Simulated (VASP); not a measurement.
Here is a VASP 6.6.1 calculation.

INCAR

```
SYSTEM = Au
PREC     = Accurate       ! precision mode
ENCUT    = 500            ! plane-wave cutoff, eV
EDIFF    = 1E-7           ! SCF threshold, eV
ISMEAR   = -1             ! smearing method
SIGMA    = 0.1            ! smearing width, eV
LREAL    = .False.        ! projectors in reciprocal space
LASPH    = .True.         ! aspherical terms in the spheres
NELM     = 120            ! most SCF steps
ALGO     = Normal         ! electronic algorithm
ISIF     = 3              ! what is computed and relaxed
LWAVE    = .False.        ! write WAVECAR
LCHARG   = .False.        ! write CHGCAR
GGA      = PS             ! functional
IBRION   = 2              ! ionic algorithm
NSW      = 80             ! ionic steps
EDIFFG   = -0.002         ! ionic threshold
PSTRESS  = 114.0        
GGA_COMPAT= .False.      
NELMIN   = 4
```

Contents of KPOINTS:

```
regular mesh
0
Gamma
  18 18 18
  0 0 0
```

Contents of POSCAR:

```
Au
1.0
    0.0000000000      2.0068948894      2.0068948894
    2.0068948894      0.0000000000      2.0068948894
    2.0068948894      2.0068948894      0.0000000000
Au
1
Direct
    0.0000000000      0.0000000000      0.0000000000
```

Potentials or basis: VASP PAW PBE potentials, release 64 (Au).

Run with:

```sh
$ cat potpaw_PBE.64/Au/POTCAR > POTCAR
$ mpirun -np 1 vasp_std > vasp.out
```

What does it give for the relaxed volume?

16.08 Å³/atom.

What does it give for the space group after relaxing (to 0.1 Å)?

Fm-3m (No. 225).

What does it give for the relaxed cell?

a = 2.833 Å, b = 2.833 Å, c = 2.833 Å, α = 60.00°, β = 60.00°, γ = 60.00°.

Final structure:
```
Au
1.0
     0.00000    2.00328    2.00328
     2.00328    0.00000    2.00328
     2.00328    2.00328    0.00000
Au
1
Direct
  0.00000 0.00000 0.00000
```

Caveat: the cell is relaxed towards a set pressure, so the run minimises the enthalpy, not the energy; the PAW data sets were made with another functional, which shifts forces and pressure a little.

Run time: the PBEsol cell relaxation behind this needed 48 s on one MPI rank of Intel Xeon 8481C. The host was shared with other jobs.
